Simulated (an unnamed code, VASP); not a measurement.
## ZrO2 in VASP and in the unnamed code

```xyz
6
Lattice="2.5446 2.5446 0.0000 -2.5446 2.5446 0.0000 0.0540 0.0540 5.0892" Properties=species:S:1:pos:R:3 pbc="T T T"
Zr    0.0000    0.0000    0.0000
Zr    0.0270    2.5716    2.5446
O    -1.2355    1.3091    3.8171
O     1.3164    1.3164    3.8166
O     1.2821    1.2821    1.2725
O    -1.2551    1.2894    1.2720
```

Change from the starting cell: shear of c along a, cell held, atoms relaxed: +1.5 %.

Alike in both runs: functional r2SCAN; k mesh 6 × 6 × 6; occupations gaussian, width 0.02 eV; no spin polarisation.

The unnamed code relaxed the structure, and its values are those at the end. VASP's run is a single point on that final structure, the one shown.

```csv
,VASP,unnamed code
version,VASP 6.6.1,unnamed code
potentials or method,"VASP PAW PBE potentials, release 64 (Zr_sv, O)","scalar-relativistic, plane waves, PAW"
plane-wave cutoff (eV),660,500
valence electrons in the cell,48,48
```

```tsv
	VASP	unnamed code	unnamed code less VASP
gap on the k mesh at the Fermi level (eV)	3.88	3.89	+0.012
least direct gap on the mesh (eV)	3.88	3.89	+0.012
pressure (GPa)	0.1	0.0	-0.08
```

VASP's potentials were made for PBE, not for r2SCAN. The unnamed code's warnings: stress scf threshold loose.

How long it took:

|  | VASP | unnamed code |
| --- | --- | --- |
| wall time | not given | 102 s |
| run on | 1 core | 1 thread |
| processor | virtual AMD Turin | Intel Xeon at 2.5 GHz (Skylake/Cascade Lake) |
| launch command | `mpirun -np 1 vasp_std > vasp.out` | `dft run input.yaml --threads 1 --pin off --max-ram 2560MiB --backend cpu --events-out ev --progress --plain --runs-dir out` |

Each run was timed once on a host shared with other jobs, which can slow it. The unnamed code's time covers its whole relaxation, of 3 steps. The unnamed code was a development build.
